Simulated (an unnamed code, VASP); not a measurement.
Two plane-wave programs on TaBi

```
CELL_PARAMETERS angstrom
0.01313 3.22787 3.31844
3.21320 0.05534 3.27623
3.27085 3.24331 -0.00231
ATOMIC_POSITIONS crystal
Ta 0.94361 0.01105 0.01956
Bi 0.30639 0.23895 0.23044
```

Change from the starting cell: all atoms moved at random (sigma 0.1 Å), cell strained at random (1 %).

Alike in both runs: task single point; functional PBE; k mesh 10 × 10 × 10; occupations gaussian, width 0.05 eV; no spin polarisation.

```csv
,VASP,unnamed code
version,VASP 6.6.1,unnamed code
potentials or method,"VASP PAW PBE potentials, release 64 (Ta_pv, Bi_d), cutoff 520 eV","scalar-relativistic, plane waves, PAW"
valence electrons in the cell,26,28
```

The unnamed code gave:

- gap on the k mesh at the Fermi level (eV): none
- pressure (GPa): 5.6
- traceless stress, the component that is largest in VASP (GPa): -14.54
- rms of the force components (eV/Å): 3.749

Task: What did VASP give for the same quantities?

Result: gap on the k mesh at the Fermi level (eV): none; pressure (GPa): 5.6; traceless stress, the component that is largest in VASP (GPa): -14.48; rms of the force components (eV/Å): 3.732.

Atom by atom the forces differ by 0.017 eV/Å (rms over components). A gap of «none» marks a metal or a gap that the smearing closes. The functional is the same, so the differences come from potentials, cutoffs and numerics. VASP's potentials hold 26 valence electrons a cell and the unnamed code's 28, so a difference there can come from the potentials and not from the codes.

Neither program's run includes spin-orbit coupling.

Run times:

|  | VASP | unnamed code |
| --- | --- | --- |
| wall time | not given | 30 s |
| run on | 1 core | 2 threads |
| processor | Intel Xeon Platinum 8488C (Sapphire Rapids) | Arm Neoverse V2 |
| launch command | `mpirun -np 1 vasp_std > vasp.out` | `dft run input.yaml --threads 2 --pin off --max-ram 2662MiB --backend cpu --events-out ev --progress --plain --runs-dir out` |

Each run was timed once on a host shared with other jobs, which can slow it. A time includes anything else that the run computed. The unnamed code was a development build.
